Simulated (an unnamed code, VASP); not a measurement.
Cu2O in VASP and in the unnamed code

Contents of INCAR:

```
SYSTEM = Cu2O
  PREC = Accurate
  ENCUT = 520
  EDIFF = 1E-7
  ISMEAR = 0
  SIGMA = 0.05
  LREAL = .FALSE.
  LASPH = .TRUE.
  NELM = 100
  ALGO = Normal
  ISIF = 2
  LWAVE = .FALSE.
  LCHARG = .FALSE.
  GGA = PS
  NBANDS = 37
```

KPOINTS

```
Automatic mesh
0
G
  8 8 8
  0 0 0
```

Contents of POSCAR:

```
Cu2O
1.0
    4.0534586891      0.0000000000      0.0000000000
    0.0000000000      4.0534586891      0.0000000000
    0.0000000000      0.0000000000      4.3912469131
Cu O
4 2
Direct
    0.2500000000      0.2500000000      0.2500000000
    0.2500000000      0.7500000000      0.7500000000
    0.7500000000      0.7500000000      0.2500000000
    0.7500000000      0.2500000000      0.7500000000
    0.0000000000      0.0000000000      0.0000000000
    0.5000000000      0.5000000000      0.5000000000
```

Input for the unnamed code:

```yaml
crystal:
  lattice:
    - [4.0534586891, 0.0, 0.0]
    - [0.0, 4.0534586891, 0.0]
    - [0.0, 0.0, 4.3912469131]
  atoms:
    - { symbol: Cu, position: [0.25, 0.25, 0.25] }
    - { symbol: Cu, position: [0.25, 0.75, 0.75] }
    - { symbol: Cu, position: [0.75, 0.75, 0.25] }
    - { symbol: Cu, position: [0.75, 0.25, 0.75] }
    - { symbol: O, position: [0.0, 0.0, 0.0] }
    - { symbol: O, position: [0.5, 0.5, 0.5] }
basis:
  ecutwfc: 420
kpoints:
  mp_grid: { grid: [8, 8, 8] }
hamiltonian:
  xc: pbesol
scf:
  occupations: { method: gaussian, width: 0.05 }
output:
  forces: true
  stress: true
  eigenvalues: true
```

Change from the starting cell: strain -0.040 along x and y, +0.040 along z, atoms carried along.

Alike in both runs: task single point; functional PBEsol; k mesh 8 × 8 × 8; occupations gaussian, width 0.05 eV; no spin polarisation.

|  | VASP | unnamed code |
| --- | --- | --- |
| version | VASP 6.6.1 | unnamed code |
| potentials or method | VASP PAW PBE potentials, release 64 (Cu, O), cutoff 520 eV | scalar-relativistic, plane waves, PAW |
| valence electrons in the cell | 56 | 88 |

|  | VASP | unnamed code | unnamed code less VASP |
| --- | --- | --- | --- |
| gap on the k mesh at the Fermi level (eV) | 0.54 | 0.51 | -0.037 |
| least direct gap on the mesh (eV) | 0.54 | 0.51 | -0.037 |
| pressure (GPa) | 6.8 | 5.8 | -1.01 |
| traceless stress, the component that is largest in VASP (GPa) | -0.55 | -0.68 | -0.123 |

VASP's potentials were made for PBE, not for PBEsol. The functional is the same, so the differences come from potentials, cutoffs and numerics. VASP's potentials hold 56 valence electrons a cell and the unnamed code's 88, so a difference there can come from the potentials and not from the codes.

Run times:

- unnamed code: 8.9 s of wall time on 2 threads of an Arm Neoverse V1, started by `dft run input.yaml --threads 2 --pin off --max-ram 5120MiB --backend cpu --events-out ev --progress --plain --runs-dir out`.

Each run was timed once on a shared host, so it is rough. A run may also have computed things that aren't shown. The unnamed code was a development build.
